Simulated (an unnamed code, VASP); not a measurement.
# One calculation of C, two programs

The input POSCAR:

```
C
1.0
    0.0000000000      2.1270000000      3.3480000000
    1.2280000000      0.0000000000      3.3480000000
    1.2280000000      2.1270000000      0.0000000000
C
2
Direct
    0.0936570171      0.9063429829      0.4391489297
    0.8333300000      0.1666700000      0.8333300000
```

File INCAR.step1:

```
SYSTEM = C
PREC = Accurate
ENCUT = 520
ISMEAR = 0
SIGMA = 0.05
LREAL = .False.
LASPH = .True.
NELM = 100
NBANDS = 11
GGA = PE
ALGO = Normal
EDIFF = 1E-4
LWAVE = .True.
LCHARG = .False.
```

File INCAR.step2:

```
SYSTEM = C
PREC = Accurate
ENCUT = 520
EDIFF = 1E-6
ISMEAR = 0
SIGMA = 0.05
LREAL = .False.
LASPH = .True.
NELM = 100
ALGO = Normal
ISIF = 2
LWAVE = .False.
LCHARG = .True.
METAGGA = R2SCAN
LMIXTAU = .True.
LELF = .True.
LVHAR = .True.
NBANDS = 11
ISTART = 1
```

Contents of KPOINTS:

```
regular mesh
0
Gamma
  14 14 14
  0 0 0
```

Input for the unnamed code:

```yaml
crystal:
  lattice:
    - [0.0, 2.127, 3.348]
    - [1.228, 0.0, 3.348]
    - [1.228, 2.127, 0.0]
  atoms:
    - { symbol: C, position: [0.0936570171, 0.9063429829, 0.4391489297] }
    - { symbol: C, position: [0.83333, 0.16667, 0.83333] }
basis:
  ecutwfc: 500
kpoints:
  mp_grid: { grid: [14, 14, 14] }
hamiltonian:
  xc: r2scan
scf:
  occupations: { method: gaussian, width: 0.05 }
output:
  forces: true
  stress: true
  eigenvalues: true
```

Alike in both runs: task single point; functional r2SCAN; k mesh 14 × 14 × 14; occupations gaussian, width 0.05 eV; no spin polarisation.

```csv
,VASP,unnamed code
version,VASP 6.6.1,unnamed code
potentials or method,"VASP PAW PBE potentials, release 64 (C)","scalar-relativistic, plane waves, PAW"
plane-wave cutoff (eV),520,500
valence electrons in the cell,8,8
```

```tsv
	VASP	unnamed code	unnamed code less VASP
gap on the k mesh at the Fermi level (eV)	0.88	0.80	-0.080
least direct gap on the mesh (eV)	1.25	1.43	+0.186
rms of the force components (eV/Å)	67.714	64.739	-2.9749
```

VASP's potentials were made for PBE, not for r2SCAN. Atom by atom the forces differ by 2.977 eV/Å (rms over components).

How long it took:

|  | unnamed code | VASP |
| --- | --- | --- |
| wall time | 43 s | not given |
| run on | 1 thread | 1 core |
| processor | Intel Xeon at 2.5 GHz (Skylake/Cascade Lake) | Intel Xeon Platinum 8559C (Emerald Rapids) |
| launch command | `dft run input.yaml --threads 1 --pin off --max-ram 2560MiB --backend cpu --events-out ev --progress --plain --runs-dir out` | `mpirun -np 1 vasp_std > vasp.out` |

Each run was timed once on a shared host, so it is rough. A run may also have computed things that aren't shown. The unnamed code was a development build. These times show the scale of the cost.
